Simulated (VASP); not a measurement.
# RhPb3 (Pm-3m) in VASP: notebook, part 2 of 2

VASP 6.6.1. The steps go on from the part before.

### Step 3. Relaxation of cell and atoms, PBE

This run uses another cell than the first one, of 25.75 Å³/atom.

INCAR reads:

```
SYSTEM = RhPb3
PREC = Accurate
ENCUT = 600
EDIFF = 1E-6
ISMEAR = 0
SIGMA = 0.1
LREAL = .FALSE.
LASPH = .TRUE.
NELM = 80
ALGO = Fast
ISIF = 3
LWAVE = .FALSE.
LCHARG = .FALSE.
GGA = PE
IBRION = 2
NSW = 100
EDIFFG = -0.01
```

KPOINTS reads:

```
regular mesh
0
G
  10 10 10
  0 0 0
```

POSCAR reads:

```
RhPb3
1.0
    4.6874082017      0.0000000000      0.0000000000
    0.0000000000      4.6874082017      0.0000000000
    0.0000000000      0.0000000000      4.6874082017
Rh Pb
1 3
Direct
    0.0000000000      0.0000000000      0.0000000000
    0.0000000000      0.5000000000      0.5000000000
    0.5000000000      0.0000000000      0.5000000000
    0.5000000000      0.5000000000      0.0000000000
```

Potentials or basis: VASP PAW PBE potentials, release 64 (Rh_pv, Pb_d).

The run is started by

```sh
> cat potpaw_PBE.64/Rh_pv/POTCAR potpaw_PBE.64/Pb_d/POTCAR > POTCAR
> mpirun -np 1 vasp_std > vasp.out
```

OUTCAR:

```text
SYSTEM = RhPb3
   PREC = Accurate
   ENCUT = 600
   EDIFF = 1E-6
   ISMEAR = 0
   LREAL = .FALSE.
   LASPH = .TRUE.
   NELM = 80
   ISIF = 3
   GGA = PE
   IBRION = 2
   NSW = 100
   EDIFFG = -0.01

 ion  position               nearest neighbor table
   1  0.000  0.000  0.000-   2 3.31   3 3.31   4 3.31   2 3.31   3 3.31   2 3.31   4 3.31   2 3.31
                             3 3.31   4 3.31   3 3.31   4 3.31
   2  0.000  0.500  0.500-   1 3.31   3 3.31   4 3.31   1 3.31   4 3.31   1 3.31   3 3.31   1 3.31
                             3 3.31   4 3.31   4 3.31   3 3.31
   3  0.500  0.000  0.500-   1 3.31   2 3.31   4 3.31   1 3.31   4 3.31   2 3.31   4 3.31   4 3.31
                             1 3.31   2 3.31   1 3.31   2 3.31
   4  0.500  0.500  0.000-   1 3.31   2 3.31   3 3.31   2 3.31   3 3.31   1 3.31   3 3.31   3 3.31
                             1 3.31   2 3.31   2 3.31   1 3.31

  LATTYP: Found a simple cubic cell.
 ALAT       =     4.6874082017

  Lattice vectors:

 A1 = (   4.6874082017,   0.0000000000,   0.0000000000)
 A2 = (   0.0000000000,   4.6874082017,   0.0000000000)
 A3 = (   0.0000000000,   0.0000000000,   4.6874082017)

Analysis of symmetry for initial positions (statically):
=====================================================================
 Subroutine PRICEL returns:
 Original cell was already a primitive cell.

 Routine SETGRP: Setting up the symmetry group for a
 simple cubic supercell.

 Subroutine GETGRP returns: Found 48 space group operations
 (whereof 48 operations were pure point group operations)
 out of a pool of 48 trial point group operations.

The static configuration has the point symmetry O_h .

Analysis of symmetry for dynamics (positions and initial velocities):
=====================================================================
 Subroutine PRICEL returns:
 Original cell was already a primitive cell.

 Routine SETGRP: Setting up the symmetry group for a
 simple cubic supercell.

[... 137 lines left out ...]
   LEPSILON=     F    determine dielectric tensor
   LRPA    =     F    only Hartree local field effects (RPA)
 conjugate gradient relaxation of ions
 non-spin polarized calculation
 RMM-DIIS sequential band-by-band and
 Gauss-broadening in eV      SIGMA  =   0.10
  energy-cutoff  :      600.00
  volume of cell :      102.99
 maximum number of plane-waves:      3470
 NGX is ok and might be reduce to    40

--------------------------------------- Ionic step        1  -------------------------------------------

 number of electron      56.9999981 magnetization

 Free energy of the ion-electron system (eV)
  ---------------------------------------------------
  ext. energy  EPLUGINS =         0.00000000
  ---------------------------------------------------
  free energy    TOTEN  =       -16.82655854 eV

  energy without entropy =      -16.81056233  energy(sigma->0) =      -16.81856044

------------------------ aborting loop because EDIFF is reached ----------------------------------------

  FORCE on cell =-STRESS in cart. coord.  units (eV):
  Direction    XX          YY          ZZ          XY          YZ          ZX
  --------------------------------------------------------------------------------------
  -------------------------------------------------------------------------------------
  Total       -0.4844613     -0.4844613     -0.4844613      0.0000000      0.0000000      0.0000000
  in kB       -7.5365285     -7.5365285     -7.5365285      0.0000000      0.0000000      0.0000000
  external PRESSURE =      -7.5365285 kB  Pullay stress =       0.0000000 kB
[... 63 lines left out ...]
--------------------------------------- Ionic step        3  -------------------------------------------

 number of electron      56.9999987 magnetization

 Free energy of the ion-electron system (eV)
  ---------------------------------------------------
  ext. energy  EPLUGINS =         0.00000000
  ---------------------------------------------------
  free energy    TOTEN  =       -16.82971537 eV

  energy without entropy =      -16.81435125  energy(sigma->0) =      -16.82203331

 E-fermi :   7.8749     XC(G=0): -10.8933

 val. band max:        7.8697923588   @ k =   0.3000   0.1000   0.0000
 cond. band min:       7.8780935442   @ k =   0.3000   0.3000   0.2000
 fundamental gap:      0.0083011855
 Fermi energy:         7.8748947909

 k-point     1 :       0.0000    0.0000    0.0000
  band No.  band energies     occupation
      1     -37.1429      2.00000
      2     -37.1429      2.00000
      3     -37.1429      2.00000
      4      -9.2941      2.00000
      5      -9.2941      2.00000
      6      -9.2941      2.00000
[... 877 lines left out ...]
     33      11.4665      0.00000
     34      11.7989      0.00000

 [... further k-points ...]

------------------------ aborting loop because EDIFF is reached ----------------------------------------

  FORCE on cell =-STRESS in cart. coord.  units (eV):
  Direction    XX          YY          ZZ          XY          YZ          ZX
  --------------------------------------------------------------------------------------
  -------------------------------------------------------------------------------------
  Total       -0.0166777     -0.0166777     -0.0166777     -0.0000000      0.0000000     -0.0000000
  in kB       -0.2627961     -0.2627961     -0.2627961     -0.0000000      0.0000000     -0.0000000
  external PRESSURE =      -0.2627961 kB  Pullay stress =       0.0000000 kB
[... 19 lines left out ...]
  FREE ENERGIE OF THE ION-ELECTRON SYSTEM (eV)
  ---------------------------------------------------
  free  energy   TOTEN  =       -16.8297153727 eV

  energy  without entropy=      -16.8143512503  energy(sigma->0) =      -16.82203331

 reached required accuracy - stopping structural energy minimisation
```

OSZICAR:

```text
N       E                     dE             d eps       ncg     rms          rms(c)
DAV:   1     0.761340269237E+03    0.76134E+03   -0.31692E+04  3864   0.226E+03
DAV:   2     0.557614010445E+02   -0.70558E+03   -0.69562E+03  3846   0.597E+02
DAV:   3    -0.137453482384E+02   -0.69507E+02   -0.67604E+02  4436   0.220E+02
DAV:   4    -0.170160826234E+02   -0.32707E+01   -0.32473E+01  4646   0.482E+01
[... 31 lines left out ...]
RMM:   5    -0.168297121712E+02   -0.57081E-04   -0.24420E-03  4552   0.296E-01    0.427E-02
RMM:   6    -0.168297156436E+02   -0.34724E-05   -0.43708E-04  4168   0.231E-01    0.185E-02
RMM:   7    -0.168297128166E+02    0.28270E-05   -0.13463E-04  4569   0.995E-02    0.985E-03
RMM:   8    -0.168297147699E+02   -0.19533E-05   -0.27782E-05  4183   0.487E-02    0.707E-03
RMM:   9    -0.168297153727E+02   -0.60271E-06   -0.61686E-06  3162   0.239E-02
   3 F= -.16829715E+02 E0= -.16822033E+02  d E =-.315684E-02
```

Run time: 12 min. Hardware: 1 thread of Intel Xeon Platinum 8259CL at 2.50GHz (Skylake/Cascade Lake), shared host; peak memory 0.39 GiB.

What came out:

```yaml
Free_energy: -16.8297 eV
Relaxed_volume: 25.42 Å³/atom
Relaxed_cell: a = 4.667 Å, b = 4.667 Å, c = 4.667 Å, α = 90.00°, β = 90.00°, γ = 90.00°
Space_group_after_relaxing_to_0.1_Å: Pm-3m (No. 221)
Energy_gained_by_relaxing: 0.8 meV/atom
Ionic_steps: 3
Pressure_after_relaxing: 0.0 GPa
Band_gap_on_the_k_mesh: zero (an odd number of electrons rules out a gap without spin polarisation)
```

The path:
| step | energy change (eV) | largest force (eV/Å) | pressure (GPa) | volume (Å³) |
| --- | --- | --- | --- | --- |
| 1 | 0.0000 | 0.0000 | -0.75 | 102.99 |
| 2 | -0.0027 | 0.0000 | 0.31 | 101.20 |
| 3 | -0.0032 | 0.0000 | -0.03 | 101.68 |

Final structure:
```
CELL_PARAMETERS angstrom
4.66741 0.00000 0.00000
0.00000 4.66741 0.00000
0.00000 0.00000 4.66741
ATOMIC_POSITIONS crystal
Rh 0.00000 0.00000 0.00000
Pb 0.00000 0.50000 0.50000
Pb 0.50000 0.00000 0.50000
Pb 0.50000 0.50000 0.00000
```

Levels at points of the mesh, in eV from the Fermi level:
```tsv
k point	band 27	band 28	band 29	band 30	band 31	band 32
(0.00, 0.00, 0.00)	-0.95	-0.66	-0.66	1.21	3.12	3.12
(0.50, 0.00, 0.00)	-0.15	0.49	0.49	0.58	0.58	1.40
(0.50, 0.50, 0.00)	-0.68	-0.31	0.87	1.01	1.01	2.79
(0.50, 0.50, 0.50)	-0.72	-0.45	-0.45	-0.45	0.31	6.99
```

Caveat: spin-orbit coupling is left out, which moves the levels of the heavy elements.
